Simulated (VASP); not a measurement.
A run of VASP 6.6.1:

The input INCAR:

```
SYSTEM = SiC
ALGO = Normal
EDIFF = 1E-7
ENCUT = 520
GGA = PE
ISIF = 2
ISMEAR = -1
LASPH = .TRUE.
LCHARG = .FALSE.
LREAL = Auto
LWAVE = .FALSE.
NBANDS = 66
NELM = 80
PREC = Accurate
SIGMA = 0.039
```

The input KPOINTS:

```
k-points
0
G
  4 4 2
  0 0 0
```

The input POSCAR:

```
SiC
1.0
    5.2402457320      0.0000000000      0.0000000000
    0.0000000000      5.2402457320      0.0000000000
    0.0000000000      0.0000000000      7.8603685980
Si C
12 12
Direct
    0.0474168603      0.0948360106     -0.0077024378
   -0.0498545323     -0.0305999009      0.3604061266
   -0.0276120639     -0.0437492842      0.6378487138
    0.1269209564      0.5668344868      0.0357621906
    0.0126828022      0.4037503408      0.3543816000
    0.0180854114      0.5173810807      0.6786917094
    0.4526163698     -0.0475513960      0.0224035295
    0.4335409285      0.0290866131      0.2946358013
    0.4910746808     -0.0320935331      0.6517243989
    0.6187713641      0.5089610557     -0.0133652765
    0.5163958216      0.5422394569      0.3545782828
    0.5580339453      0.4523774497      0.7180340120
    0.2061105634      0.2300831033      0.2199071174
    0.2996088505      0.4743514192      0.5095792837
    0.2788584877      0.2596210311      0.8675561349
    0.3750156196      0.6770976365      0.1534186323
    0.2641872291      0.9236124120      0.4964071279
   -0.0664232209      0.7651038148      0.8941891099
    0.7711733775      0.1564852188      0.1109127376
    0.7052743686      0.2528362347      0.2549715036
    0.7764309554      0.2175134637      0.6662511986
    0.8519984040      0.6685589148      0.2190295504
    0.7207953965      0.6994588016      0.5705219729
    0.3538221478      0.7653663979      0.8328936383
```

Potentials or basis: VASP PAW PBE potentials, release 64 (Si, C).

The run is started by

```bash
$ cat potpaw_PBE.64/Si/POTCAR potpaw_PBE.64/C/POTCAR > POTCAR
$ mpirun -np 1 vasp_std > vasp.out
```

Hardware: 1 thread of Intel Xeon 8259CL (shared host).

How long does it take, and how much memory?

Wall time 12 min on 1 thread of Intel Xeon 8259CL (shared host), peak memory 0.38 GiB. Counts: scf iterations 17, k points 20.
